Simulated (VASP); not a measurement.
Input of a VASP 6.6.1 run:

File INCAR:

```
SYSTEM = Fe
  PREC = Accurate
  ENCUT = 600
  EDIFF = 1E-6
  ISMEAR = -1
  SIGMA = 0.1
  LREAL = .FALSE.
  LASPH = .TRUE.
  NELM = 120
  ALGO = Normal
  ISIF = 2
  LWAVE = .FALSE.
  LCHARG = .FALSE.
  GGA = PE
  ISYM = 0
  NBANDS = 15
  GGA_COMPAT = .FALSE.
```

Contents of KPOINTS:

```
Automatic mesh
0
G
  13 13 7
  0 0 0
```

File POSCAR:

```
Fe
1.0
    0.0000000000      1.7450000000      1.7450000000
    1.7450000000      0.0000000000      1.7450000000
    3.4900000000      3.4900000000      0.0000000000
Fe
2
Direct
    0.0000000000      0.0000000000      0.0000000000
    0.0000000000      0.0000000000      0.5000000000
```

Potentials or basis: VASP PAW PBE potentials, release 64 (Fe).

Command:

```bash
$ cat potpaw_PBE.64/Fe/POTCAR > POTCAR
$ mpirun -np 1 vasp_std > vasp.out
```

Task: Estimate the band gap on the k mesh.

Result: Zero (bands 8 and 9 overlap by 1.50 eV).

Task: Predict the pressure.

Result: -9.3 GPa.

Caveat: the cell stands under tension; the run has no spin polarisation. Spin polarisation is off, so any magnetic state and its effect on volume and gap are missing.

Timing: the PBE single point behind this (2 atoms in its input) took 4.9 min on one MPI rank of Intel Xeon 8259CL. The host was shared with other jobs, which can slow a run.
